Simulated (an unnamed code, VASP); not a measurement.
## Bi2Te2O: VASP beside the unnamed code

Contents of INCAR:

```
PREC     = Accurate       # precision mode
ENCUT    = 600            # plane-wave cutoff, eV
EDIFF    = 1E-6           # SCF threshold, eV
ISMEAR   = 0              # smearing method
SIGMA    = 0.15           # smearing width, eV
LREAL    = F              # projectors in reciprocal space
LASPH    = T              # aspherical terms in the spheres
NELM     = 100            # most SCF steps
ALGO     = Normal         # electronic algorithm
ISIF     = 3              # what is computed and relaxed
LWAVE    = F              # write WAVECAR
LCHARG   = F              # write CHGCAR
GGA      = PE             # functional
IBRION   = 2              # ionic algorithm
NSW      = 36             # ionic steps
EDIFFG   = -0.08          # ionic threshold
```

KPOINTS

```
regular mesh
0
Gamma
  4 4 4
```

File POSCAR:

```
Bi2Te2O
1.0
   -2.1031786400      2.1031786400      6.7180210700
    2.1031786400     -2.1031786400      6.7180210700
    2.1031786400      2.1031786400     -6.7180210700
Bi Te O
2 2 1
Direct
    0.8615329300      0.8615329300      0.0000000000
    0.1384670700      0.1384670700      0.0000000000
    0.6523096000      0.6523096000      0.0000000000
    0.3476904000      0.3476904000      0.0000000000
    0.0000000000      0.0000000000      0.0000000000
```

Input for the unnamed code:

```yaml
crystal:
  lattice:
    - [-2.10317864, 2.10317864, 6.71802107]
    - [2.10317864, -2.10317864, 6.71802107]
    - [2.10317864, 2.10317864, -6.71802107]
  atoms:
    - { symbol: Bi, position: [0.86153293, 0.86153293, 0.0] }
    - { symbol: Bi, position: [0.13846707, 0.13846707, 0.0] }
    - { symbol: Te, position: [0.6523096, 0.6523096, 0.0] }
    - { symbol: Te, position: [0.3476904, 0.3476904, 0.0] }
    - { symbol: O, position: [0.0, 0.0, 0.0] }
basis:
  ecutwfc: 420
kpoints:
  mp_grid: { grid: [4, 4, 4] }
hamiltonian:
  xc: pbe
scf:
  occupations: { method: gaussian, width: 0.15 }
  lower_state_search: "off"
output:
  forces: true
  stress: true
  eigenvalues: true
relax:
  adjacent_minimum: "off"
  f_tol: 0.08
  max_steps: 16
  cell: { stress_tol: 0.8 }
```

Change from the starting cell: species swapped into the Sc2BC2 type (I4/mmm, No. 139).

Alike in both runs: task relaxation of cell and atoms; functional PBE; k mesh 4 × 4 × 4; occupations gaussian, width 0.15 eV; no spin polarisation.

|  | VASP | unnamed code |
| --- | --- | --- |
| version | VASP 6.6.1 | unnamed code |
| potentials or method | VASP PAW PBE potentials, release 64 (Bi_d, Te, O), cutoff 600 eV | scalar-relativistic, plane waves, PAW |
| valence electrons in the cell | 48 | 68 |

The unnamed code gave:

```
gap on the k mesh at the Fermi level, each at its own relaxed structure (eV)  : 0.37
relaxed volume (Å³/atom)                                                      : 32.98
relaxed length of the cell vector where the two differ most in proportion (Å) : 8.994
```

Q: What did VASP give for the same quantities?

A: gap on the k mesh at the Fermi level, each at its own relaxed structure (eV): 0.34; relaxed volume (Å³/atom): 32.74; relaxed length of the cell vector where the two differ most in proportion (Å): 8.862.

VASP's potentials hold 48 valence electrons a cell and the unnamed code's 68, so a difference there can come from the potentials and not from the codes.

The k mesh is coarse, so the values compare programs but aren't converged. Spin-orbit coupling is off throughout. Noted on VASP's run: the volume moved by over 15 %.

Run times:

|  | VASP | unnamed code |
| --- | --- | --- |
| wall time | not given | 26 s |
| run on | 1 core | 1 thread |
| processor | Intel Xeon 6975P-C (Granite Rapids) | Intel Xeon 6975P-C (Granite Rapids) |
| launch command | `mpirun -np 1 vasp_std > vasp.out` | `dft run input.yaml --threads 1 --pin off --max-ram 2560MiB --backend cpu --events-out ev --progress --plain --runs-dir out` |

Each run was timed once on a shared host, so it is rough. The unnamed code's time covers its whole relaxation, of 10 steps. The unnamed code was a development build. These times show the scale of the cost.
